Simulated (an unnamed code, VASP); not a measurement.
# Ga2Sb2CO: VASP beside the unnamed code

```xyz
6
Lattice="4.3344 0.0000 0.0000 -2.1672 3.7537 0.0000 0.0000 0.0000 23.6197" Properties=species:S:1:pos:R:3 pbc="T T T"
Sb    0.0000    0.0000    4.0000
Sb    0.0000    2.5025    7.6992
Ga    0.0000    2.5025    4.8848
Ga    2.1672    1.2512    8.4697
O     0.2408    4.5878   11.8697
C     0.2408    4.5878   13.0197
```

Alike in both runs: task single point; functional PBE; dispersion D3(BJ); k mesh 6 × 6 × 1; occupations gaussian, width 0.1 eV; no spin polarisation.

|  | VASP | unnamed code |
| --- | --- | --- |
| version | VASP 6.6.1 | unnamed code |
| potentials or method | VASP PAW PBE potentials, release 64 (Sb, Ga_d, O, C) | scalar-relativistic, plane waves, PAW |
| plane-wave cutoff (eV) | 520 | 420 |
| valence electrons in the cell | 46 | 66 |

```tsv
	VASP	unnamed code	unnamed code less VASP
gap on the k mesh at the Fermi level (eV)	0.06	0.06	-0.005
least direct gap on the mesh (eV)	0.10	0.11	+0.005
rms of the force components (eV/Å)	0.243	0.511	+0.2678
```

One of these differences is far larger than is usual between the two programs; its cause wasn't traced. VASP's potentials hold 46 valence electrons a cell and the unnamed code's 66, so a difference there can come from the potentials and not from the codes.

Spin-orbit coupling is off throughout. Noted on VASP's run: the standard files for N, O and F lose accuracy on very short bonds.

How long it took:

|  | VASP | unnamed code |
| --- | --- | --- |
| wall time | not given | 36 s |
| run on | 1 core | 1 thread |
| processor | Intel Xeon 6975P-C (Granite Rapids) | Arm Neoverse V1 |
| launch command | `mpirun -np 1 vasp_std > vasp.out` | `dft run input.yaml --threads 1 --pin off --max-ram 3072MiB --backend cpu --events-out ev --progress --plain --runs-dir out` |

Each run was timed once on a shared host, so it is rough. A run may also have computed things that aren't shown. The unnamed code was a development build. These times show the scale of the cost.
